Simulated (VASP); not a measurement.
Set up this calculation in VASP 6.6.1, as the native input.

- Task: single point
- Functional: PBEsol
- Potentials or basis: VASP PAW PBE potentials, release 64 (In_d)
- Cutoff: 500 eV
- k mesh: 6 × 6 × 6
- Occupations: methfessel-paxton, width 0.05 eV
- Spin: no spin polarisation
- Dipole correction: no
- Further INCAR settings: ALGO = Normal; EDIFF = 1e-06; NBANDS = 12

The structure of In lies in POSCAR:

```
In
1.0
   -1.8623200000      1.8867900000      1.8748900000
    1.8711400000     -1.8697700000      1.8666900000
    1.8674600000      1.8749200000     -1.8578800000
In
1
Direct
    0.0000000000      0.0000000000      0.0000000000
```

This isn't the form of In at room conditions, which is tetragonal.

One way to write it, as run:

INCAR

```
SYSTEM = In
  ALGO = Normal
  EDIFF = 1E-6
  ENCUT = 500
  GGA = PS
  GGA_COMPAT = .False.
  ISIF = 2
  ISMEAR = 1
  LASPH = .True.
  LCHARG = .False.
  LREAL = .False.
  LWAVE = .False.
  NBANDS = 12
  NELM = 120
  PREC = Accurate
  SIGMA = 0.05
```

KPOINTS

```
k-points
0
Gamma
  6 6 6
  0 0 0
```

Potentials or basis: VASP PAW PBE potentials, release 64 (In_d).

Command:

```sh
$ cat potpaw_PBE.64/In_d/POTCAR > POTCAR
$ mpirun -np 1 vasp_std > vasp.out
```

Results of the run:

The pressure is -1.6 GPa and the band gap on the k mesh is zero (an odd number of electrons rules out a gap without spin polarisation).

Caveat: the k points lie up to 0.40 Å⁻¹ apart, too coarse for converged energies and pressures of a metal; the PAW data sets were made with another functional, which shifts forces and pressure a little; spin-orbit coupling is left out, which moves the levels of the heavy elements.

Wall time 17 s on 1 thread of Intel(R) Xeon(R) Processor (Emerald Rapids) (shared host), peak memory 0.16 GiB.
